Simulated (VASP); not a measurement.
A run of VASP 6.6.1:

Contents of POSCAR:

```
SrO
1.0
    0.0000000000      2.5663000000      2.5663000000
    2.5663000000      0.0000000000      2.5663000000
    2.5663000000      2.5663000000      0.0000000000
Sr O
1 1
Direct
    0.5000000000      0.5000000000      0.5000000000
    0.0000000000      0.0000000000      0.0000000000
```

Contents of INCAR.step1:

```
  ISMEAR = 0
  SIGMA = 0.03
  LWAVE = T
  LCHARG = F
  NBANDS = 20
  PREC = Accurate
  LASPH = T
  LREAL = F
  ALGO = Normal
  EDIFF = 1E-7
  NELM = 120
  GGA_COMPAT = F
  ENCUT = 640
  EFERMI = MIDGAP
  GGA = PE
```

INCAR.step2

```
  METAGGA = MBJ
  ISMEAR = 0
  SIGMA = 0.03
  LWAVE = F
  LCHARG = F
  NBANDS = 20
  PREC = Accurate
  LASPH = T
  LREAL = F
  ALGO = Normal
  EDIFF = 1E-7
  NELM = 120
  GGA_COMPAT = F
  ENCUT = 640
  EFERMI = MIDGAP
  LMIXTAU = T
  ISTART = 1
```

The input KPOINTS:

```
Automatic mesh
0
Gamma
  12 12 12
  0 0 0
```

File KPOINTS_OPT:

```
path GXWKGLUWLK,UX
32
line-mode
reciprocal
 0.0000000000  0.0000000000  0.0000000000  G
 0.5000000000  0.0000000000  0.5000000000  X

 0.5000000000  0.0000000000  0.5000000000  X
 0.5000000000  0.2500000000  0.7500000000  W

 0.5000000000  0.2500000000  0.7500000000  W
 0.3750000000  0.3750000000  0.7500000000  K

 0.3750000000  0.3750000000  0.7500000000  K
 0.0000000000  0.0000000000  0.0000000000  G

 0.0000000000  0.0000000000  0.0000000000  G
 0.5000000000  0.5000000000  0.5000000000  L

 0.5000000000  0.5000000000  0.5000000000  L
 0.6250000000  0.2500000000  0.6250000000  U

 0.6250000000  0.2500000000  0.6250000000  U
 0.5000000000  0.2500000000  0.7500000000  W

 0.5000000000  0.2500000000  0.7500000000  W
 0.5000000000  0.5000000000  0.5000000000  L

 0.5000000000  0.5000000000  0.5000000000  L
 0.3750000000  0.3750000000  0.7500000000  K

 0.6250000000  0.2500000000  0.6250000000  U
 0.5000000000  0.0000000000  0.5000000000  X
```

Potentials or basis: VASP PAW PBE potentials, release 64 (Sr_sv, O).

Launch:

```console
$ cat potpaw_PBE.64/Sr_sv/POTCAR potpaw_PBE.64/O/POTCAR > POTCAR
$ cp INCAR.step1 INCAR
$ mpirun -np 1 vasp_std > vasp.out
$ cp INCAR.step2 INCAR
$ mpirun -np 1 vasp_std > vasp.out
```

Hardware: 1 thread of Intel(R) Xeon(R) Platinum 8375C CPU @ 2.90GHz (Ice Lake), with other jobs on the host.

Q: Estimate the wall time of this run.

A: Run time: 10 min on 1 thread of Intel(R) Xeon(R) Platinum 8375C CPU @ 2.90GHz (Ice Lake) (shared host), peak memory 0.26 GiB. Counts: k points 72.
